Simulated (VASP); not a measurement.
Runs of VASP 6.6.1 on TiP. The structure is that of space group F-43m (No. 216), or close to it. The cells are those of the table. 

| level | cell | k mesh | cutoff (eV) | gap on the mesh (eV) | pressure (GPa) |
| --- | --- | --- | --- | --- | --- |
| r2SCAN | a = 3.862 Å, angles 60.0°, 2 atoms | 10 × 10 × 10 | 550 | none | (a) |
| PBE | a = 3.637 Å, angles 60.0°, 2 atoms | 8 × 8 × 8 | 500 | none | 30.6 |
| r2SCAN | a = 3.889 Å, angles 60.0°, 2 atoms | 10 × 10 × 10 | 550 | none | 2.1 |
| r2SCAN | a = 3.917 Å, angles 60.0°, 2 atoms | 10 × 10 × 10 | 550 | none | 0.0 |
| PBE | a = 3.923 Å, angles 60.0°, 2 atoms | 8 × 8 × 8 | 500 | none | (b) |

Alike in all rows: task single point; potentials or basis VASP PAW PBE potentials, release 64 (Ti_sv, P); no spin polarisation; smearing gaussian 0.05 eV.

Estimate the missing entries.

(a) 4.2; (b) 0.2.

Caveats: an odd number of electrons without spin polarisation forces a metal; a magnetic or distorted state may lie lower; the PAW data sets were made with another functional, which shifts forces and pressure a little (at least some runs); the cell stands under pressure (at least some runs).

A gap of «none» marks levels without a gap at the run's occupations.

Wall time of the runs with 2 atoms in the input: PBE single point (2 runs), 30 to 44 s each; r2SCAN single point (3 runs), 1.8 to 4.3 min each. They ran on one MPI rank of Intel Xeon (Emerald Rapids) or Intel Xeon 8481C. Launch command: `mpirun -np 1 vasp_std > vasp.out`. This isn't a like-for-like benchmark. The hosts were shared with other jobs.
